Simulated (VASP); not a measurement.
A run of VASP 6.6.1:

INCAR

```
SYSTEM = YN
PREC = Accurate
ENCUT = 600
EDIFF = 1E-6
ISMEAR = 0
SIGMA = 0.02
LREAL = .FALSE.
LASPH = .TRUE.
NELM = 120
ALGO = Normal
ISIF = 2
LWAVE = .FALSE.
LCHARG = .FALSE.
GGA = RP
NBANDS = 15
GGA_COMPAT = .FALSE.
```

Contents of KPOINTS:

```
regular mesh
0
G
  9 9 9
  0 0 0
```

The input POSCAR:

```
YN
1.0
    0.0000000000      2.6479930000      2.6479930000
    2.6479930000      0.0000000000      2.6479930000
    2.6479930000      2.6479930000      0.0000000000
Y N
1 1
Direct
    0.0000000000      0.0000000000      0.0000000000
    0.2500000000      0.2500000000      0.2500000000
```

Potentials or basis: VASP PAW PBE potentials, release 64 (Y_sv, N).

Command:

```bash
$ cat potpaw_PBE.64/Y_sv/POTCAR potpaw_PBE.64/N/POTCAR > POTCAR
$ mpirun -np 1 vasp_std > vasp.out
```

Hardware: 1 thread of Intel(R) Xeon(R) Platinum 8559C (Emerald Rapids) (shared host).

Task: How long does it take, and how much memory?

Result: Wall time 19 s on 1 thread of Intel(R) Xeon(R) Platinum 8559C (Emerald Rapids), with other jobs on the host, peak memory 0.19 GiB. Counts: scf iterations 13, k points 35.
